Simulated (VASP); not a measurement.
Set up this calculation in VASP 6.6.1, as the native input.

```yaml
Task: single point
Functional: PBE
Potentials_or_basis: VASP PAW PBE potentials, release 64 (Al, B, P)
Cutoff: 500 eV
k_mesh: 4 × 4 × 3
Occupations: gaussian, width 0.2 eV
Spin: no spin polarisation
Dipole_correction: no
Further_INCAR_settings: ALGO = Normal; EDIFF = 1e-06; NBANDS = 26
```

The structure of Al3BP4 lies in POSCAR:

```
Al3BP4
1.0
    5.2620074590      0.0000000000      0.0000000000
   -2.6310037295      4.5570321344      0.0000000000
    0.0000000000      0.0000000000      4.9084541838
Al B P
3 1 4
Direct
    0.5000000000      0.0000000000      0.5000000000
    0.0000000000      0.5000000000      0.5000000000
    0.5000000000      0.5000000000      0.5000000000
    0.0000000000      0.0000000000      0.0000000000
    0.5000000000      0.0000000000      0.0000000000
    0.0000000000      0.5000000000      0.0000000000
    0.5000000000      0.5000000000      0.0000000000
    0.0000000000      0.0000000000      0.5000000000
```

The cell was generated, and may not be a known phase.

The input as run:

INCAR

```
SYSTEM = Al3BP4
PREC = Accurate
ENCUT = 500
EDIFF = 1E-6
ISMEAR = 0
SIGMA = 0.2
LREAL = .False.
LASPH = .True.
NELM = 120
ALGO = Normal
ISIF = 2
LWAVE = .False.
LCHARG = .True.
GGA = PE
LELF = .True.
LVHAR = .True.
NBANDS = 26
GGA_COMPAT = .False.
```

KPOINTS

```
regular mesh
0
Gamma
  4 4 3
  0 0 0
```

Potentials or basis: VASP PAW PBE potentials, release 64 (Al, B, P).

Run with:

```sh
$ cat potpaw_PBE.64/Al/POTCAR potpaw_PBE.64/B/POTCAR potpaw_PBE.64/P/POTCAR > POTCAR
$ mpirun -np 1 vasp_std > vasp.out
```

Results of the run:

| Item | Value |
| --- | --- |
| Pressure | -0.4 GPa |
| Band gap on the k mesh | zero (bands 16 and 17 overlap by 1.28 eV) |

Caveat: the k points lie up to 0.43 Å⁻¹ apart, too coarse for converged energies and pressures of a metal.

Run time: 15 s on 1 thread of Intel Xeon 8481C, with other jobs on the host, peak memory 0.23 GiB.
